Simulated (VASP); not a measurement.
# NiO (Fm-3m) in VASP: notebook, part 2 of 2

VASP 6.6.1. The steps go on from the part before.

### Step 4. Single point, LDA+U, collinear spin, ferromagnetic start

The input, INCAR:

```
ALGO     = Normal         # electronic algorithm
EDIFF    = 1E-6           # SCF threshold, eV
ENCUT    = 600            # plane-wave cutoff, eV
GGA      = CA             # functional
GGA_COMPAT= F            
ISIF     = 2              # what is computed and relaxed
ISMEAR   = 0              # smearing method
ISPIN    = 2              # spin polarisation
LASPH    = T              # aspherical terms in the spheres
LCHARG   = F              # write CHGCAR
LDAU     = T              # DFT+U
LDAUJ    = 0 0          
LDAUL    = 2 -1           # shell
LDAUPRINT= 1            
LDAUTYPE = 2            
LDAUU    = 1 0            # U, eV
LMAXMIX  = 4              # l up to which the mixer works
LORBIT   = 11             # projections on sites
LREAL    = F              # projectors in reciprocal space
LWAVE    = F              # write WAVECAR
MAGMOM   = 1.59 0.35      # initial moments
NBANDS   = 19             # bands
NELM     = 200            # most SCF steps
PREC     = Accurate       # precision mode
SIGMA    = 0.05           # smearing width, eV
```

The input, KPOINTS:

```
k-points
0
Gamma
  8 8 8
```

The input, POSCAR:

```
NiO
1.0
    0.0000000000      2.0913095100      2.0913095100
    2.0913095100      0.0000000000      2.0913095100
    2.0913095100      2.0913095100      0.0000000000
Ni O
1 1
Direct
    0.0000000000      0.0000000000      0.0000000000
    0.5000000000      0.5000000000      0.5000000000
```

Potentials or basis: VASP PAW LDA potentials, release 64 (Ni, O).

Launch:

```bash
$ cat potpaw_LDA.64/Ni/POTCAR potpaw_LDA.64/O/POTCAR > POTCAR
$ mpirun -np 1 vasp_std > vasp.out
```

OUTCAR:

```text
EDIFF = 1E-6
   ENCUT = 600
   GGA = CA
   ISIF = 2
   ISMEAR = 0
   ISPIN = 2
   LASPH = T
   LORBIT = 11
   LREAL = F
   NELM = 200
   PREC = Accurate

 ion  position               nearest neighbor table
   1  0.000  0.000  0.000-   2 2.09   2 2.09   2 2.09   2 2.09   2 2.09   2 2.09
   2  0.500  0.500  0.500-   1 2.09   1 2.09   1 2.09   1 2.09   1 2.09   1 2.09

  LATTYP: Found a face centered cubic cell.
 ALAT       =     4.1826190200

  Lattice vectors:

 A1 = (   0.0000000000,   2.0913095100,   2.0913095100)
 A2 = (   2.0913095100,   0.0000000000,   2.0913095100)
 A3 = (   2.0913095100,   2.0913095100,   0.0000000000)

Analysis of symmetry for initial positions (statically):
=====================================================================
 Subroutine PRICEL returns:
 Original cell was already a primitive cell.

 Routine SETGRP: Setting up the symmetry group for a
 face centered cubic supercell.

 Subroutine GETGRP returns: Found 48 space group operations
 (whereof 48 operations were pure point group operations)
 out of a pool of 48 trial point group operations.

The static configuration has the point symmetry O_h .

Analysis of symmetry for dynamics (positions and initial velocities):
=====================================================================
 Subroutine PRICEL returns:
 Original cell was already a primitive cell.

 Routine SETGRP: Setting up the symmetry group for a
 face centered cubic supercell.

 Subroutine GETGRP returns: Found 48 space group operations
 (whereof 48 operations were pure point group operations)
 out of a pool of 48 trial point group operations.

The dynamic configuration has the point symmetry O_h .

Analysis of structural, dynamic, and magnetic symmetry:
=====================================================================
 Subroutine PRICEL returns:
 Original cell was already a primitive cell.

 Routine SETGRP: Setting up the symmetry group for a
 face centered cubic supercell.

 Subroutine GETGRP returns: Found 48 space group operations
 (whereof 48 operations were pure point group operations)
 out of a pool of 48 trial point group operations.

The overall configuration has the point symmetry O_h .

 Subroutine INISYM returns: Found 48 space group operations
 (whereof 48 operations are pure point group operations),
 and found     1 'primitive' translations

----------------------------------------------------------------------------------------

                                     Primitive cell

  volume of cell :      18.2930

  direct lattice vectors                    reciprocal lattice vectors
     0.000000000  2.091309510  2.091309510    -0.239084649  0.239084649  0.239084649
     2.091309510  0.000000000  2.091309510     0.239084649 -0.239084649  0.239084649
[... 112 lines left out ...]
   U (eV)           for each species LDAUU =   1.0  0.0
   J (eV)           for each species LDAUJ =   0.0  0.0
   GGA     = CA    functional components
   LHFCALC =     F    Hartree Fock is set to
   AEXX    =    0.0000 exact exchange contribution
   IVDW    =     0    specifies the selected vdW correction
   LEPSILON=     F    determine dielectric tensor
   LRPA    =     F    only Hartree local field effects (RPA)
 spin polarized calculation
 Gauss-broadening in eV      SIGMA  =   0.05
  energy-cutoff  :      600.00
  volume of cell :       18.29
 maximum number of plane-waves:       620
   NGX = 11   NGY = 11   NGZ = 11

atom =   1  type =  1  l = 2

 onsite density matrix

spin component  1

  0.9648  0.0000  0.0000  0.0000 -0.0000
  0.0000  0.9648  0.0000  0.0000 -0.0000
  0.0000  0.0000  0.9836  0.0000  0.0000
  0.0000  0.0000  0.0000  0.9648 -0.0000
 -0.0000 -0.0000  0.0000 -0.0000  0.9836

spin component  2

  0.9521  0.0000 -0.0000  0.0000  0.0000
  0.0000  0.9521  0.0000  0.0000 -0.0000
 -0.0000  0.0000  0.2943 -0.0000  0.0000
  0.0000  0.0000 -0.0000  0.9521  0.0000
  0.0000 -0.0000  0.0000  0.0000  0.2943

 occupancies and eigenvectors

  o =  0.2943  v =  0.0000  0.0000  0.0000  0.0000  0.0000  0.0000  0.0000 -0.9995  0.0000 -0.0309      0.0000  0.0000  0.0000  0.0000  0.0000  0.0000  0.0000  0.0000  0.0000  0.0000
  o =  0.2943  v =  0.0000  0.0000  0.0000  0.0000  0.0000  0.0000 -0.0000  0.0309  0.0000 -0.9995      0.0000  0.0000  0.0000  0.0000  0.0000  0.0000  0.0000  0.0000  0.0000  0.0000
  o =  0.9521  v =  0.0000  0.0000  0.0000  0.0000  0.0000  0.0000  0.7008 -0.0000 -0.7134  0.0000      0.0000  0.0000  0.0000  0.0000  0.0000  0.0000  0.0000  0.0000  0.0000  0.0000
  o =  0.9521  v =  0.0000  0.0000  0.0000  0.0000  0.0000  0.0000  0.7134  0.0000  0.7008  0.0000      0.0000  0.0000  0.0000  0.0000  0.0000  0.0000  0.0000  0.0000  0.0000  0.0000
  o =  0.9521  v =  0.0000  0.0000  0.0000  0.0000  0.0000  1.0000  0.0000  0.0000  0.0000  0.0000      0.0000  0.0000  0.0000  0.0000  0.0000  0.0000  0.0000  0.0000  0.0000  0.0000
  o =  0.9648  v =  0.0000 -0.1146  0.0000 -0.9934 -0.0000  0.0000  0.0000  0.0000  0.0000  0.0000      0.0000  0.0000  0.0000  0.0000  0.0000  0.0000  0.0000  0.0000  0.0000  0.0000
  o =  0.9648  v =  1.0000  0.0000  0.0000  0.0000  0.0000  0.0000  0.0000  0.0000  0.0000  0.0000      0.0000  0.0000  0.0000  0.0000  0.0000  0.0000  0.0000  0.0000  0.0000  0.0000
  o =  0.9648  v =  0.0000  0.9934 -0.0000 -0.1146  0.0000  0.0000  0.0000  0.0000  0.0000  0.0000      0.0000  0.0000  0.0000  0.0000  0.0000  0.0000  0.0000  0.0000  0.0000  0.0000
  o =  0.9836  v =  0.0000 -0.0000 -1.0000 -0.0000 -0.0064  0.0000  0.0000  0.0000  0.0000  0.0000      0.0000  0.0000  0.0000  0.0000  0.0000  0.0000  0.0000  0.0000  0.0000  0.0000
  o =  0.9836  v =  0.0000  0.0000  0.0064  0.0000 -1.0000  0.0000  0.0000  0.0000  0.0000  0.0000      0.0000  0.0000  0.0000  0.0000  0.0000  0.0000  0.0000  0.0000  0.0000  0.0000

 number of electron      16.0000005 magnetization       1.7767455

 Free energy of the ion-electron system (eV)
  ---------------------------------------------------
  ext. energy  EPLUGINS =         0.00000000
  ---------------------------------------------------
  free energy    TOTEN  =       -12.76187048 eV

  energy without entropy =      -12.75992107  energy(sigma->0) =      -12.76089577

 E-fermi :   7.3454     XC(G=0): -13.1390

 val. band max:        7.3342081465   @ k =   0.3750   0.2500   0.1250
 cond. band min:       7.3502297721   @ k =   0.1250   0.0000   0.0000
 fundamental gap:      0.0160216256
 Fermi energy:         7.3454161889

 spin component 1

 k-point     1 :       0.0000    0.0000    0.0000
  band No.  band energies     occupation
      1     -12.5826      1.00000
      2       4.0778      1.00000
      3       4.0778      1.00000
      4       4.4322      1.00000
      5       4.4322      1.00000
      6       4.4322      1.00000
[... 1049 lines left out ...]
     18      38.2181      0.00000
     19      39.0064      0.00000

 [... further k-points ...]

------------------------ aborting loop because EDIFF is reached ----------------------------------------

  FORCE on cell =-STRESS in cart. coord.  units (eV):
  Direction    XX          YY          ZZ          XY          YZ          ZX
  --------------------------------------------------------------------------------------
  -------------------------------------------------------------------------------------
  Total       -1.6803320     -1.6803320     -1.6803320      0.0000000      0.0000000      0.0000000
  in kB     -147.1704929   -147.1704929   -147.1704929      0.0000000      0.0000000      0.0000000
  external PRESSURE =    -147.1704929 kB  Pullay stress =       0.0000000 kB

 VOLUME and BASIS-vectors are now :
 -----------------------------------------------------------------------------
  energy-cutoff  :      600.00
  volume of cell :       18.29
      direct lattice vectors                 reciprocal lattice vectors
     0.000000000  2.091309510  2.091309510    -0.239084649  0.239084649  0.239084649
     2.091309510  0.000000000  2.091309510     0.239084649 -0.239084649  0.239084649
     2.091309510  2.091309510  0.000000000     0.239084649  0.239084649 -0.239084649

 POSITION                                       TOTAL-FORCE (eV/Angst)
 -----------------------------------------------------------------------------------
      0.00000      0.00000      0.00000         0.000000     -0.000000     -0.000000
      2.09131      2.09131      2.09131        -0.000000      0.000000      0.000000
 -----------------------------------------------------------------------------------
    total drift:                                0.000000     -0.000000     -0.000000

  FREE ENERGIE OF THE ION-ELECTRON SYSTEM (eV)
  ---------------------------------------------------
  free  energy   TOTEN  =       -12.7618704779 eV

  energy  without entropy=      -12.7599210676  energy(sigma->0) =      -12.76089577

 total charge

# of ion       s       p       d       tot
------------------------------------------
    1        0.336   0.408   8.280   9.025
    2        1.540   3.394   0.000   4.934
--------------------------------------------------
tot          1.876   3.802   8.280  13.959

 magnetization (x)

# of ion       s       p       d       tot
------------------------------------------
    1        0.010   0.016   1.418   1.444
    2        0.028   0.257   0.000   0.285
--------------------------------------------------
tot          0.038   0.273   1.418   1.729
```

It took 15 s on 1 thread of Intel Xeon 8481C, shared host; peak memory 0.15 GiB.

What came out:

| Quantity | Value |
| --- | --- |
| Free energy | -12.7619 eV |
| Pressure | -14.7 GPa |
| Net moment | 1.78 μB per cell |
| Site moments | Ni +1.44; O +0.28 μB |
| Valence electrons inside the program's atomic spheres | Ni 9.03; O 4.93 |

Eigenvalues of the final occupation matrices:
```csv
site,spin,trace,eigenvalues
site 1 d,1,4.86,0.96 0.96 0.96 0.98 0.98
site 1 d,2,3.44,0.29 0.29 0.95 0.95 0.95
```

Caveat: the cell stands under tension; a cell with one magnetic atom can't hold antiferromagnetic order, which such compounds often take. The state reached can hang on the start; a lower one may exist.
